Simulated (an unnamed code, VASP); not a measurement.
Two plane-wave programs on C

File INCAR:

```
SYSTEM = C
ALGO     = Normal         ! electronic algorithm
EDIFF    = 1E-6           ! SCF threshold, eV
ENCUT    = 600            ! plane-wave cutoff, eV
GGA      = PE             ! functional
GGA_COMPAT= .FALSE.      
ISIF     = 2              ! what is computed and relaxed
ISMEAR   = 0              ! smearing method
IVDW     = 12             ! dispersion correction
LASPH    = .TRUE.         ! aspherical terms in the spheres
LCHARG   = .TRUE.         ! write CHGCAR
LELF     = .TRUE.         ! ELF
LREAL    = .FALSE.        ! projectors in reciprocal space
LVHAR    = .TRUE.       
LWAVE    = .FALSE.        ! write WAVECAR
NBANDS   = 16             ! bands
NELM     = 120            ! most SCF steps
PREC     = Accurate       ! precision mode
SIGMA    = 0.15           ! smearing width, eV
```

The input KPOINTS:

```
k-points
0
G
  24 24 2
  0 0 0
```

Contents of POSCAR:

```
C
1.0
    2.4652678561      0.0000000000      0.0000000000
   -1.2326339280      2.1349845905      0.0000000000
    0.0000000000      0.0000000000     23.9222939139
C
4
Direct
   -0.0542913048     -0.0397439935      0.5711557753
    0.0000000000      0.0000000000      0.4288442247
    0.3333333333      0.6666666667      0.4288237756
    0.6666666667      0.3333333333      0.5711762244
```

Input for the unnamed code:

```yaml
crystal:
  lattice:
    - [2.4652678561, 0.0, 0.0]
    - [-1.232633928, 2.1349845905, 0.0]
    - [0.0, 0.0, 23.9222939139]
  atoms:
    - { symbol: C, position: [-0.0542913048, -0.0397439935, 0.5711557753] }
    - { symbol: C, position: [0.0, 0.0, 0.4288442247] }
    - { symbol: C, position: [0.3333333333, 0.6666666667, 0.4288237756] }
    - { symbol: C, position: [0.6666666667, 0.3333333333, 0.5711762244] }
basis:
  ecutwfc: 420
kpoints:
  mp_grid: { grid: [24, 24, 2] }
hamiltonian:
  xc: pbe
  dispersion: d3bj
scf:
  occupations: { method: gaussian, width: 0.15 }
output:
  forces: true
  stress: true
  eigenvalues: true
```

Alike in both runs: task single point; functional PBE; dispersion D3(BJ); k mesh 24 × 24 × 2; occupations gaussian, width 0.15 eV; no spin polarisation.

|  | VASP | unnamed code |
| --- | --- | --- |
| version | VASP 6.6.1 | unnamed code |
| potentials or method | VASP PAW PBE potentials, release 64 (C) | scalar-relativistic, plane waves, PAW |
| plane-wave cutoff (eV) | 600 | 420 |
| valence electrons in the cell | 16 | 16 |

VASP gave:

| Property | Result |
| --- | --- |
| gap on the k mesh at the Fermi level (eV) | none |
| rms of the force components (eV/Å) | 2.375 |

Task: What did the unnamed code give for the same quantities?

Result: gap on the k mesh at the Fermi level (eV): none; rms of the force components (eV/Å): 2.372.

Atom by atom the forces differ by 0.003 eV/Å (rms over components). A gap of «none» marks a metal or a gap that the smearing closes.

Cost of the runs:

|  | unnamed code | VASP |
| --- | --- | --- |
| wall time | 44 s | not given |
| run on | 1 thread | 1 core |
| processor | Intel Xeon 6975P-C (Granite Rapids) | Intel Xeon 6975P-C (Granite Rapids) |
| launch command | `dft run input.yaml --threads 1 --pin off --max-ram 2560MiB --backend cpu --events-out ev --progress --plain --runs-dir out` | `mpirun -np 1 vasp_std > vasp.out` |

Each time is that of a single run on a shared host, so it is rough. A time includes anything else that the run computed. The unnamed code was a development build. These times show the scale of the cost.
